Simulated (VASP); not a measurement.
# Ni (Fm-3m) in VASP: a series of runs

The runs below take Ni through single point, with PBE.

All numbers are computed with VASP 6.6.1; they aren't measurements. Logs are shortened: lines on timing, memory, paths and dates and some standing lists are left out, and cuts for length are marked.

## (1) The cell of the first run

Symmetry: Fm-3m, No. 225, cubic system. Conventional cell: a = 3.514 Å, b = 3.514 Å, c = 3.514 Å, α = 90.00°, β = 90.00°, γ = 90.00°. Within 3.3 Å of Ni (site symmetry m-3m) lie 12 Ni at 2.49 Å.

## (2) Single point, PBE

The input, INCAR:

```
SYSTEM = Ni
  PREC = Accurate
  ENCUT = 520
  EDIFF = 1E-6
  ISMEAR = 0
  SIGMA = 0.1
  LREAL = .False.
  LASPH = .True.
  NELM = 60
  ALGO = Normal
  ISIF = 2
  LWAVE = .False.
  LCHARG = .True.
  GGA = PE
  LELF = .True.
  LVHAR = .True.
  NBANDS = 11
```

The input, KPOINTS:

```
Automatic mesh
0
Gamma
  15 15 15
  0 0 0
```

The input, POSCAR:

```
Ni
1.0
    0.0000000000      1.7572466680      1.7572466680
    1.7572466680      0.0000000000      1.7572466680
    1.7572466680      1.7572466680      0.0000000000
Ni
1
Direct
    0.0000000000      0.0000000000      0.0000000000
```

Potentials or basis: VASP PAW PBE potentials, release 64 (Ni).

The run is started by

```
cat potpaw_PBE.64/Ni/POTCAR > POTCAR
mpirun -np 1 vasp_std > vasp.out
```

OUTCAR:

```text
SYSTEM = Ni
   PREC = Accurate
   ENCUT = 520
   EDIFF = 1E-6
   ISMEAR = 0
   LREAL = .False.
   LASPH = .True.
   NELM = 60
   ISIF = 2
   GGA = PE

 ion  position               nearest neighbor table
   1  0.000  0.000  0.000-

  LATTYP: Found a face centered cubic cell.
 ALAT       =     3.5144933360

  Lattice vectors:

 A1 = (   0.0000000000,   1.7572466680,   1.7572466680)
 A2 = (   1.7572466680,   0.0000000000,   1.7572466680)
 A3 = (   1.7572466680,   1.7572466680,   0.0000000000)

Analysis of symmetry for initial positions (statically):
=====================================================================
 Subroutine PRICEL returns:
 Original cell was already a primitive cell.

 Routine SETGRP: Setting up the symmetry group for a
 face centered cubic supercell.

 Subroutine GETGRP returns: Found 48 space group operations
 (whereof 48 operations were pure point group operations)
 out of a pool of 48 trial point group operations.

The static configuration has the point symmetry O_h .

Analysis of symmetry for dynamics (positions and initial velocities):
=====================================================================
 Subroutine PRICEL returns:
 Original cell was already a primitive cell.

 Routine SETGRP: Setting up the symmetry group for a
 face centered cubic supercell.

 Subroutine GETGRP returns: Found 48 space group operations
 (whereof 48 operations were pure point group operations)
 out of a pool of 48 trial point group operations.

The dynamic configuration has the point symmetry O_h .

 Subroutine INISYM returns: Found 48 space group operations
 (whereof 48 operations are pure point group operations),
 and found     1 'primitive' translations

----------------------------------------------------------------------------------------

                                     Primitive cell

  volume of cell :      10.8525

  direct lattice vectors                    reciprocal lattice vectors
     0.000000000  1.757246668  1.757246668    -0.284536035  0.284536035  0.284536035
     1.757246668  0.000000000  1.757246668     0.284536035 -0.284536035  0.284536035
     1.757246668  1.757246668  0.000000000     0.284536035  0.284536035 -0.284536035

  length of vectors
     2.485122070  2.485122070  2.485122070     0.492830870  0.492830870  0.492830870

  position of ions in fractional coordinates (direct lattice)
     0.000000000  0.000000000  0.000000000

  ion indices of the primitive-cell ions
   primitive index   ion index
                 1           1

[... 73 lines left out ...]
   EDIFFG = 0.1E-04   stopping-criterion for IOM
   NSW    =      0    number of steps for IOM
   IBRION =     -1    ionic relax: 0-MD 1-quasi-New 2-CG
   NFREE  =      0    steps in history (QN), initial steepest desc. (CG)
   ISIF   =      2    stress and relaxation
   ISYM   =      2    0-nonsym 1-usesym 2-fastsym
   POTIM  = 0.5000    time-step for ionic-motion
   TEBEG  =    0.0;   TEEND  =   0.0 temperature during run
   PSTRESS=    0.0 pullay stress
   NELECT =      10.0000    total number of electrons
   NUPDOWN=      -1.0000    fix difference up-down
   EMIN   =  10.00;   EMAX   =-10.00  energy-range for DOS
   EFERMI =   0.00;   METHOD = LEGACY
   ISMEAR =     0;   SIGMA  =   0.10  broadening in eV -4-tet -1-fermi 0-gaus
   EFERMI_NEDOS =   21; number of points for ismear=-14 and -15
   IALGO  =     38    algorithm
   IMIX   =      4    mixing-type and parameters
     AMIX     =   0.40;   BMIX     =  1.00
     AMIX_MAG =   1.60;   BMIX_MAG =  1.00
  volume/ion in A,a.u.               =      10.85        73.24
  Fermi-wavevector in a.u.,A,eV,Ry     =   1.593060  3.010447 34.529407  2.537840
  Thomas-Fermi vector in A             =   2.691349
   LORBIT       =      0    0 simple, 1 ext, 2 COOP (PROOUT), +10 PAW based schemes
   GGA     = PE    functional components
   LHFCALC =     F    Hartree Fock is set to
   AEXX    =    0.0000 exact exchange contribution
   IVDW    =     0    specifies the selected vdW correction
   LEPSILON=     F    determine dielectric tensor
   LRPA    =     F    only Hartree local field effects (RPA)
 non-spin polarized calculation
 Gauss-broadening in eV      SIGMA  =   0.10
  energy-cutoff  :      520.00
  volume of cell :       10.85
 maximum number of plane-waves:       303
   NGX =  9   NGY =  9   NGZ =  9

 number of electron      10.0000013 magnetization

 Free energy of the ion-electron system (eV)
  ---------------------------------------------------
  ext. energy  EPLUGINS =         0.00000000
  ---------------------------------------------------
  free energy    TOTEN  =        -5.42496106 eV

  energy without entropy =       -5.40691625  energy(sigma->0) =       -5.41593866

 E-fermi :   9.2198     XC(G=0): -13.2685

 val. band max:        9.2085244501   @ k =   0.4667   0.0667   0.0000
 cond. band min:       9.2255817941   @ k =  -0.4000   0.4000   0.0000
 fundamental gap:      0.0170573439
 Fermi energy:         9.2198436571

 k-point     1 :       0.0000    0.0000    0.0000
  band No.  band energies     occupation
      1       0.3667      2.00000
      2       7.3697      2.00000
      3       7.3697      2.00000
      4       7.3697      2.00000
      5       8.4709      2.00000
      6       8.4709      2.00000
      7      33.0748      0.00000
      8      37.0287      0.00000
      9      37.0287      0.00000
     10      37.0287      0.00000
     11      40.0402      0.00000
[... 309 lines left out ...]
 k-point    24 :       0.2000    0.1333    0.0000
  band No.  band energies     occupation
      1       1.8734      2.00000
      2       6.8804      2.00000
      3       7.7189      2.00000
      4       7.7560      2.00000
      5       8.1225      2.00000
      6       8.6520      2.00000
      7      29.1695      0.00000
      8      31.7549      0.00000
      9      32.1365      0.00000
     10      34.4295      0.00000
     11      38.9835      0.00000

 [... further k-points ...]
[... 5 lines left out ...]
  --------------------------------------------------------------------------------------
  -------------------------------------------------------------------------------------
  Total       -0.0389680     -0.0389680     -0.0389680      0.0000000      0.0000000      0.0000000
  in kB       -5.7529438     -5.7529438     -5.7529438      0.0000000      0.0000000      0.0000000
  external PRESSURE =      -5.7529438 kB  Pullay stress =       0.0000000 kB

 VOLUME and BASIS-vectors are now :
 -----------------------------------------------------------------------------
  energy-cutoff  :      520.00
  volume of cell :       10.85
      direct lattice vectors                 reciprocal lattice vectors
     0.000000000  1.757246668  1.757246668    -0.284536035  0.284536035  0.284536035
     1.757246668  0.000000000  1.757246668     0.284536035 -0.284536035  0.284536035
     1.757246668  1.757246668  0.000000000     0.284536035  0.284536035 -0.284536035

 POSITION                                       TOTAL-FORCE (eV/Angst)
 -----------------------------------------------------------------------------------
      0.00000      0.00000      0.00000         0.000000      0.000000      0.000000
 -----------------------------------------------------------------------------------
    total drift:                                0.000000     -0.000000      0.000000

  FREE ENERGIE OF THE ION-ELECTRON SYSTEM (eV)
  ---------------------------------------------------
  free  energy   TOTEN  =        -5.4249610628 eV

  energy  without entropy=       -5.4069162477  energy(sigma->0) =       -5.41593866
```

OSZICAR:

```text
N       E                     dE             d eps       ncg     rms          rms(c)
DAV:   1     0.286400137314E+02    0.28640E+02   -0.49497E+03  2726   0.124E+03
DAV:   2    -0.550907972990E+01   -0.34149E+02   -0.32255E+02  2727   0.171E+02
DAV:   3    -0.645883599321E+01   -0.94976E+00   -0.93503E+00  2970   0.329E+01
DAV:   4    -0.646703313894E+01   -0.81971E-02   -0.81946E-02  2996   0.274E+00
DAV:   5    -0.646721067115E+01   -0.17753E-03   -0.17753E-03  3048   0.382E-01    0.971E+00
DAV:   6    -0.578442652909E+01    0.68278E+00   -0.15349E+01  3171   0.546E+01    0.585E+00
DAV:   7    -0.544293979578E+01    0.34149E+00   -0.27320E+00  3150   0.214E+01    0.168E+00
DAV:   8    -0.542683669514E+01    0.16103E-01   -0.22205E-02  3709   0.143E+00    0.485E-01
DAV:   9    -0.542494790230E+01    0.18888E-02   -0.28411E-03  3946   0.389E-01    0.810E-02
DAV:  10    -0.542496363790E+01   -0.15736E-04   -0.20270E-05  2786   0.552E-02    0.330E-02
DAV:  11    -0.542496098576E+01    0.26521E-05   -0.55355E-07  2135   0.102E-02    0.277E-03
DAV:  12    -0.542496106279E+01   -0.77023E-07   -0.51072E-08  1467   0.217E-03
   1 F= -.54249611E+01 E0= -.54159387E+01  d E =-.180448E-01
```

Run time: 29 s. Hardware: 1 thread of AMD EPYC 7R13, shared host; peak memory 0.1 GiB.

What came out:

```
Free energy            : -5.4250 eV
Pressure               : -0.6 GPa
Band gap on the k mesh : zero (band 5 reaches 9.38 eV, above the bottom of band 6 at 8.43 eV)
```

Caveat: the run has no spin polarisation. Spin polarisation is off, so any magnetic state and its effect on volume and gap are missing.

## (3) Single point, PBE

The input, INCAR:

```
SYSTEM = Ni
ALGO = Normal
EDIFF = 1E-7
ENCUT = 520
GGA = PE
ISIF = 2
ISMEAR = 0
LASPH = .True.
LCHARG = .False.
LREAL = .False.
LWAVE = .False.
NBANDS = 11
NELM = 80
PREC = Accurate
SIGMA = 0.2
```

The input, KPOINTS:

```
k-points
0
Gamma
  15 15 15
  0 0 0
```

POSCAR is that of step 2.

Potentials or basis: VASP PAW PBE potentials, release 64 (Ni).

The run is started by

```
cat potpaw_PBE.64/Ni/POTCAR > POTCAR
mpirun -np 1 vasp_std > vasp.out
```

OUTCAR:

```text
SYSTEM = Ni
   EDIFF = 1E-7
   ENCUT = 520
   GGA = PE
   ISIF = 2
   ISMEAR = 0
   LASPH = .True.
   LREAL = .False.
   NELM = 80
   PREC = Accurate

 ion  position               nearest neighbor table
   1  0.000  0.000  0.000-

  LATTYP: Found a face centered cubic cell.
 ALAT       =     3.5144933360

  Lattice vectors:

 A1 = (   0.0000000000,   1.7572466680,   1.7572466680)
 A2 = (   1.7572466680,   0.0000000000,   1.7572466680)
 A3 = (   1.7572466680,   1.7572466680,   0.0000000000)

Analysis of symmetry for initial positions (statically):
=====================================================================
 Subroutine PRICEL returns:
 Original cell was already a primitive cell.

 Routine SETGRP: Setting up the symmetry group for a
 face centered cubic supercell.

 Subroutine GETGRP returns: Found 48 space group operations
 (whereof 48 operations were pure point group operations)
 out of a pool of 48 trial point group operations.

The static configuration has the point symmetry O_h .

Analysis of symmetry for dynamics (positions and initial velocities):
=====================================================================
 Subroutine PRICEL returns:
 Original cell was already a primitive cell.

 Routine SETGRP: Setting up the symmetry group for a
 face centered cubic supercell.

 Subroutine GETGRP returns: Found 48 space group operations
 (whereof 48 operations were pure point group operations)
 out of a pool of 48 trial point group operations.

The dynamic configuration has the point symmetry O_h .

 Subroutine INISYM returns: Found 48 space group operations
 (whereof 48 operations are pure point group operations),
 and found     1 'primitive' translations

----------------------------------------------------------------------------------------

                                     Primitive cell
[... 106 lines left out ...]
   IALGO  =     38    algorithm
   IMIX   =      4    mixing-type and parameters
     AMIX     =   0.40;   BMIX     =  1.00
     AMIX_MAG =   1.60;   BMIX_MAG =  1.00
  volume/ion in A,a.u.               =      10.85        73.24
  Fermi-wavevector in a.u.,A,eV,Ry     =   1.593060  3.010447 34.529407  2.537840
  Thomas-Fermi vector in A             =   2.691349
   LORBIT       =      0    0 simple, 1 ext, 2 COOP (PROOUT), +10 PAW based schemes
   GGA     = PE    functional components
   LHFCALC =     F    Hartree Fock is set to
   AEXX    =    0.0000 exact exchange contribution
   IVDW    =     0    specifies the selected vdW correction
   LEPSILON=     F    determine dielectric tensor
   LRPA    =     F    only Hartree local field effects (RPA)
 non-spin polarized calculation
 Gauss-broadening in eV      SIGMA  =   0.20
  energy-cutoff  :      520.00
  volume of cell :       10.85
 maximum number of plane-waves:       303
   NGX =  9   NGY =  9   NGZ =  9

 number of electron      10.0000013 magnetization

 Free energy of the ion-electron system (eV)
  ---------------------------------------------------
  ext. energy  EPLUGINS =         0.00000000
  ---------------------------------------------------
  free energy    TOTEN  =        -5.44905408 eV

  energy without entropy =       -5.39034522  energy(sigma->0) =       -5.41969965

 E-fermi :   9.2425     XC(G=0): -13.2687

 val. band max:        9.2362783278   @ k =  -0.4667   0.3333   0.0667
 cond. band min:       9.2522506923   @ k =   0.4667   0.2000   0.0000
 fundamental gap:      0.0159723644
 Fermi energy:         9.2424518357

 k-point     1 :       0.0000    0.0000    0.0000
  band No.  band energies     occupation
      1       0.3668      2.00000
      2       7.3716      2.00000
      3       7.3716      2.00000
      4       7.3716      2.00000
      5       8.4709      2.00000
      6       8.4709      2.00000
      7      33.0760      0.00000
      8      37.0283      0.00000
      9      37.0283      0.00000
     10      37.0283      0.00000
     11      40.0412      0.00000
[... 309 lines left out ...]
 k-point    24 :       0.2000    0.1333    0.0000
  band No.  band energies     occupation
      1       1.8735      2.00000
      2       6.8822      2.00000
      3       7.7204      2.00000
      4       7.7578      2.00000
      5       8.1227      2.00000
      6       8.6520      1.99997
      7      29.1702      0.00000
      8      31.7552      0.00000
      9      32.1368      0.00000
     10      34.4293      0.00000
     11      38.9840      0.00000

 [... further k-points ...]
[... 5 lines left out ...]
  --------------------------------------------------------------------------------------
  -------------------------------------------------------------------------------------
  Total       -0.0138964     -0.0138964     -0.0138964      0.0000000      0.0000000     -0.0000000
  in kB       -2.0515596     -2.0515596     -2.0515596      0.0000000      0.0000000     -0.0000000
  external PRESSURE =      -2.0515596 kB  Pullay stress =       0.0000000 kB

 VOLUME and BASIS-vectors are now :
 -----------------------------------------------------------------------------
  energy-cutoff  :      520.00
  volume of cell :       10.85
      direct lattice vectors                 reciprocal lattice vectors
     0.000000000  1.757246668  1.757246668    -0.284536035  0.284536035  0.284536035
     1.757246668  0.000000000  1.757246668     0.284536035 -0.284536035  0.284536035
     1.757246668  1.757246668  0.000000000     0.284536035  0.284536035 -0.284536035

 POSITION                                       TOTAL-FORCE (eV/Angst)
 -----------------------------------------------------------------------------------
      0.00000      0.00000      0.00000        -0.000000     -0.000000     -0.000000
 -----------------------------------------------------------------------------------
    total drift:                                0.000000     -0.000000      0.000000

  FREE ENERGIE OF THE ION-ELECTRON SYSTEM (eV)
  ---------------------------------------------------
  free  energy   TOTEN  =        -5.4490540804 eV

  energy  without entropy=       -5.3903452229  energy(sigma->0) =       -5.41969965
```

OSZICAR:

```text
N       E                     dE             d eps       ncg     rms          rms(c)
DAV:   1     0.286334030520E+02    0.28633E+02   -0.49497E+03  2726   0.124E+03
DAV:   2    -0.553403236408E+01   -0.34167E+02   -0.32256E+02  2727   0.171E+02
DAV:   3    -0.648386269358E+01   -0.94983E+00   -0.93673E+00  2970   0.329E+01
DAV:   4    -0.649203642276E+01   -0.81737E-02   -0.81709E-02  2996   0.273E+00
DAV:   5    -0.649221356383E+01   -0.17714E-03   -0.17714E-03  3048   0.382E-01    0.973E+00
DAV:   6    -0.580986001071E+01    0.68235E+00   -0.15305E+01  3171   0.546E+01    0.588E+00
DAV:   7    -0.546724955843E+01    0.34261E+00   -0.27418E+00  3150   0.214E+01    0.170E+00
DAV:   8    -0.545092640190E+01    0.16323E-01   -0.22726E-02  3709   0.145E+00    0.486E-01
DAV:   9    -0.544904068385E+01    0.18857E-02   -0.27221E-03  3951   0.379E-01    0.792E-02
DAV:  10    -0.544905639252E+01   -0.15709E-04   -0.19671E-05  2786   0.523E-02    0.348E-02
DAV:  11    -0.544905402595E+01    0.23666E-05   -0.70629E-07  3794   0.116E-02    0.280E-03
DAV:  12    -0.544905408042E+01   -0.54477E-07   -0.10443E-08  1605   0.797E-04
   1 F= -.54490541E+01 E0= -.54196997E+01  d E =-.587089E-01
```

Wall time 30 s (1 thread of AMD EPYC 7R13, shared host); peak memory 0.09 GiB.

What came out:

| Property | Result |
| --- | --- |
| Free energy | -5.4491 eV |
| Pressure | -0.2 GPa |
| Band gap on the k mesh | zero (band 5 reaches 9.38 eV, above the bottom of band 6 at 8.43 eV) |

Caveat: the run has no spin polarisation. Spin polarisation is off, so any magnetic state and its effect on volume and gap are missing.

## (4) Single point, PBE

The input, INCAR:

```
PREC = Accurate ; ENCUT = 520
EDIFF = 1E-6 ; ISMEAR = 0
SIGMA = 0.3 ; LREAL = F
LASPH = T ; NELM = 100
ALGO = Normal ; ISIF = 2
LWAVE = F ; LCHARG = T
GGA = PE ; LELF = T
LVHAR = T ; NBANDS = 11
```

The input, KPOINTS:

```
regular mesh
0
Gamma
  15 15 15
```

POSCAR is that of step 3.

The run is started by

```
cat potpaw_PBE.64/Ni/POTCAR > POTCAR
mpirun -np 1 vasp_std > vasp.out
```

Wall time 32 s (1 thread of AMD EPYC 7R13, shared host); peak memory 0.1 GiB.

Results (log left out):

```yaml
Free_energy: -5.4826 eV
Pressure: 0.2 GPa
Band_gap_on_the_k_mesh: zero (band 5 reaches 9.38 eV, above the bottom of band 6 at 8.42 eV)
```

Levels at points of the mesh, in eV from the Fermi level:
```tsv
k point	band 2	band 3	band 4	band 5	band 6	band 7	band 8	band 9
(0.00, 0.00, 0.00)	-1.90	-1.90	-1.90	-0.80	-0.80	23.81	27.76	27.76
```

Caveat: the run has no spin polarisation.

## (5) The runs side by side

| smearing | gap on the mesh (eV) | pressure (GPa) |
| --- | --- | --- |
| gaussian 0.1 eV | none | -0.6 |
| gaussian 0.2 eV | none | -0.2 |
| gaussian 0.3 eV | none | 0.2 |

Alike in all rows: task single point; level PBE; potentials or basis VASP PAW PBE potentials, release 64 (Ni); no spin polarisation; cell as given; k mesh 15 × 15 × 15; cutoff (eV) 520.

Every run on the cell as given and a fine mesh finds a metal.

Caveats: the run has no spin polarisation.

Total energies depend on the potentials used, so only differences within one code and one set of settings carry meaning.
